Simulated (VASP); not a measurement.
Wanted: the native input for a VASP 6.6.1 run.

```yaml
Task: single point
Functional: PBE
Potentials_or_basis: VASP PAW PBE potentials, release 64 (La, Y_sv, As, Fe, O)
Cutoff: 520 eV
k_mesh: 7 × 7 × 3
Occupations: fermi-dirac, width 0.05 eV
Spin: collinear spin, ferromagnetic start
Starting_moments: "[0.0, 0.0, 0.0, 0.0, 3.0, 3.0, 0.0, 0.0] μB"
Dipole_correction: no
Further_INCAR_settings: ALGO = Normal; EDIFF = 1e-07; NBANDS = 44
```

The structure of LaYFe2As2O2 lies in POSCAR:

```
LaYFe2As2O2
1.0
    4.1139230000      0.0000000000      0.0000000000
    0.0000000000      4.1139230000      0.0000000000
    0.0000000000      0.0000000000      8.9806870000
La Y As Fe O
1 1 2 2 2
Direct
    0.0000000000      0.0000000000      0.1292880000
    0.5000000000      0.5000000000      0.8795330000
    0.0000000000      0.0000000000      0.6779290000
    0.5000000000      0.5000000000      0.3251760000
    0.0000000000      0.5000000000      0.5017030000
    0.5000000000      0.0000000000      0.5017030000
    0.0000000000      0.5000000000      0.9923340000
    0.5000000000      0.0000000000      0.9923340000
```

One way to write it, as run:

INCAR

```
ALGO     = Normal         # electronic algorithm
EDIFF    = 1E-7           # SCF threshold, eV
ENCUT    = 520            # plane-wave cutoff, eV
GGA      = PE             # functional
ISIF     = 2              # what is computed and relaxed
ISMEAR   = -1             # smearing method
ISPIN    = 2              # spin polarisation
LASPH    = T              # aspherical terms in the spheres
LCHARG   = T              # write CHGCAR
LELF     = T              # ELF
LMAXMIX  = 6              # l up to which the mixer works
LORBIT   = 11             # projections on sites
LREAL    = F              # projectors in reciprocal space
LVHAR    = T            
LWAVE    = F              # write WAVECAR
MAGMOM   = 0 0 0 0 3 3 0 0 # initial moments
NBANDS   = 44             # bands
NELM     = 150            # most SCF steps
PREC     = Accurate       # precision mode
SIGMA    = 0.05           # smearing width, eV
```

KPOINTS

```
k-points
0
Gamma
  7 7 3
```

Potentials or basis: VASP PAW PBE potentials, release 64 (La, Y_sv, As, Fe, O).

Launch:

```console
$ cat potpaw_PBE.64/La/POTCAR potpaw_PBE.64/Y_sv/POTCAR potpaw_PBE.64/As/POTCAR potpaw_PBE.64/Fe/POTCAR potpaw_PBE.64/O/POTCAR > POTCAR
$ mpirun -np 1 vasp_std > vasp.out
```

It gave:

| Item | Value |
| --- | --- |
| Pressure | -7.8 GPa |
| Largest force | 1.072 eV/Å |
| Net moment | 6.04 μB per cell |
| Site moments | La +0.02; Y +0.01; As +0.00; Fe +2.89; O +0.00 μB |
| Valence electrons inside the program's atomic spheres | La 8.56; Y 9.48; As 2.74, 2.76; Fe 6.80; O 5.03 |

Caveat: the cell stands under tension; the run started ferromagnetic, and an antiferromagnetic order may lie lower in energy; forces of over 1 eV/Å act on the atoms, so gaps and moduli don't describe the material at rest.

Run time: 8.6 min on 1 thread of Intel Xeon 8481C, on a shared host, peak memory 0.49 GiB.
